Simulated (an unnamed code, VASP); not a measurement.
## BeS in VASP and in the unnamed code

```
CELL_PARAMETERS angstrom
0.00000 2.43500 2.43500
2.43500 0.00000 2.43500
2.43500 2.43500 0.00000
ATOMIC_POSITIONS crystal
Be 0.00000 0.00000 0.00000
S 0.25000 0.25000 0.25000
```

Alike in both runs: task relaxation of cell and atoms; functional LDA; k mesh 8 × 8 × 8; occupations gaussian, width 0.02 eV; no spin polarisation.

```csv
,VASP,unnamed code
version,VASP 6.6.1,unnamed code
potentials or method,"VASP PAW LDA potentials, release 64 (Be, S), cutoff 600 eV","scalar-relativistic, plane waves, PAW"
valence electrons in the cell,8,8
```

|  | VASP | unnamed code | unnamed code less VASP |
| --- | --- | --- | --- |
| gap on the k mesh at the Fermi level, each at its own relaxed structure (eV) | 2.83 | 2.83 | -0.007 |
| relaxed volume (Å³/atom) | 13.80 | 13.79 | -0.010 |
| relaxed cell length with the largest relative difference (Å) | 3.392 | 3.391 | -0.0008 |

LDA's correlation is that of Perdew and Zunger in VASP and of Perdew and Wang (1992) in the unnamed code.

How long it took:

- unnamed code: 1 s of wall time on 4 threads of an Intel Xeon 6975P-C (Granite Rapids), started by `dft run input.yaml --threads 4 --pin off --max-ram 10240MiB --backend cpu --events-out ev --progress --plain --runs-dir out`.

Each run was timed once on a shared host, so it is rough. The unnamed code's time covers its whole relaxation, of 5 steps. The unnamed code was a development build. These times show the scale of the cost.
